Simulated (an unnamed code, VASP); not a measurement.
**One calculation of Sr, two programs**

POSCAR

```
Sr
1.0
   -2.4250000000      2.6978125000      2.4250000000
    2.4250000000     -2.6978125000      2.4250000000
    2.4250000000      2.6978125000     -2.4250000000
Sr
1
Direct
    0.0000000000      0.0000000000      0.0000000000
```

Contents of INCAR.step1:

```
ALGO = Normal
EDIFF = 1E-4
ENCUT = 520
GGA = PE
ISMEAR = 0
LASPH = True
LCHARG = False
LREAL = False
LWAVE = True
NBANDS = 11
NELM = 80
PREC = Accurate
SIGMA = 0.15
```

The input INCAR.step2:

```
ALGO = Normal
EDIFF = 1E-7
ENCUT = 520
ISIF = 2
ISMEAR = 0
ISTART = 1
LASPH = True
LCHARG = False
LMIXTAU = True
LREAL = False
LWAVE = False
METAGGA = R2SCAN
NBANDS = 11
NELM = 80
PREC = Accurate
SIGMA = 0.15
```

File KPOINTS:

```
k-points
0
Gamma
  14 14 14
```

Input for the unnamed code:

```yaml
crystal:
  lattice:
    - [-2.425, 2.6978125, 2.425]
    - [2.425, -2.6978125, 2.425]
    - [2.425, 2.6978125, -2.425]
  atoms:
    - { symbol: Sr, position: [0.0, 0.0, 0.0] }
basis:
  ecutwfc: 500
kpoints:
  mp_grid: { grid: [14, 14, 14] }
hamiltonian:
  xc: r2scan
scf:
  occupations: { method: gaussian, width: 0.15 }
output:
  forces: true
  stress: true
  eigenvalues: true
  write_density: true
  write_potential: true
  elf: true
  volumetric_format: npy
```

Change from the starting cell: strain +0.1125 x Voigt [0, 1, 0, 0, 0, 0], atoms carried along.

Alike in both runs: task single point; functional r2SCAN; k mesh 14 × 14 × 14; occupations gaussian, width 0.15 eV; no spin polarisation.

```csv
,VASP,unnamed code
version,VASP 6.6.1,unnamed code
potentials or method,"VASP PAW PBE potentials, release 64 (Sr_sv)","scalar-relativistic, plane waves, PAW"
plane-wave cutoff (eV),520,500
valence electrons in the cell,10,10
```

```csv
,VASP,unnamed code,unnamed code less VASP
gap on the k mesh at the Fermi level (eV),none,none,-
pressure (GPa),-1.1,-1.1,-0.01
"traceless stress, the component that is largest in VASP (GPa)",0.10,0.10,0.000
```

VASP's potentials were made for PBE, not for r2SCAN. A gap of «none» marks a metal or a gap that the smearing closes. With one functional, cell and mesh, what is left measures potentials, basis and numerics.

Run times:

- unnamed code: 30 s of wall time on 1 thread of an Arm Neoverse V1, started by `dft run input.yaml --threads 1 --pin off --max-ram 2560MiB --backend cpu --events-out ev --progress --plain --runs-dir out`.

Each time is that of a single run on a shared host, so it is rough. A run may also have computed things that aren't shown. The unnamed code was a development build.
